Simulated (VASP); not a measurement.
# Si6B: relaxation of cell and atoms with PBE

Crystal: Si6B.

```
CELL_PARAMETERS angstrom
0.00000 3.72722 3.72722
3.72722 0.00000 3.72722
3.72722 3.72722 0.00000
ATOMIC_POSITIONS crystal
Si 0.50000 0.50000 0.00000
Si 0.50000 0.00000 0.50000
Si 0.00000 0.00000 0.50000
Si 0.00000 0.50000 0.00000
Si 0.00000 0.50000 0.50000
Si 0.50000 0.00000 0.00000
B 0.00000 0.00000 0.00000
```

The cell was generated, and may not be a known phase.

```json
{"Program": "VASP 6.6.1", "Task": "relaxation of cell and atoms", "Functional": "PBE", "Potentials or basis": "VASP PAW PBE potentials, release 64 (Si, B)", "Cutoff": "500 eV", "k mesh": "4 × 4 × 4", "Occupations": "gaussian, width 0.2 eV", "Spin": "no spin polarisation", "Dipole correction": "no", "Further INCAR settings": "ALGO = Normal; EDIFF = 1e-07; IBRION = 2; EDIFFG = -0.08; NSW = 36; ISIF = 3"}
```

```json
{"Relaxed volume": "13.83 Å³/atom", "Relaxed cell": "a = 5.154 Å, b = 5.154 Å, c = 5.154 Å, α = 60.00°, β = 60.00°, γ = 60.00°", "Space group after relaxing (to 0.1 Å)": "Fm-3m (No. 225)", "Energy gained by relaxing": "18.1 meV/atom", "Ionic steps": "3", "Pressure after relaxing": "0.0 GPa", "Band gap on the k mesh": "zero (an odd number of electrons rules out a gap without spin polarisation)"}
```

Step by step:
| step | energy change (eV) | largest force (eV/Å) | pressure (GPa) | volume (Å³) |
| --- | --- | --- | --- | --- |
| 1 | 0.0000 | 0.0000 | -5.63 | 103.56 |
| 2 | -0.1240 | 0.0000 | 0.94 | 95.96 |
| 3 | -0.1266 | 0.0000 | 0.01 | 96.83 |

Final structure:
```
Si B
1.0
     0.00000    3.64474    3.64474
     3.64474    0.00000    3.64474
     3.64474    3.64474    0.00000
Si B
6 1
Direct
  0.50000 0.50000 0.00000
  0.50000 0.00000 0.50000
  0.00000 0.00000 0.50000
  0.00000 0.50000 0.00000
  0.00000 0.50000 0.50000
  0.50000 0.00000 0.00000
  0.00000 0.00000 0.00000
```

Levels at points of the mesh, in eV from the Fermi level:
| k point | band 11 | band 12 | band 13 | band 14 | band 15 | band 16 | band 17 |
| --- | --- | --- | --- | --- | --- | --- | --- |
| (0.00, 0.00, 0.00) | -4.36 | -4.36 | -3.37 | -3.37 | 0.33 | 4.57 | 4.57 |
| (0.50, 0.00, 0.00) | -2.24 | -1.77 | -1.77 | -1.29 | 1.76 | 2.23 | 2.86 |
| (0.50, 0.50, 0.00) | -1.48 | -1.28 | -0.83 | -0.25 | -0.23 | 0.36 | 0.36 |

It took 68 s on 1 thread of Intel Xeon 8481C, on a shared host, peak memory 0.23 GiB.

Caveat: the k points lie up to 0.37 Å⁻¹ apart in the final cell, too coarse for converged energies and pressures of a metal; an odd number of electrons without spin polarisation forces a metal; a magnetic or distorted state may lie lower.
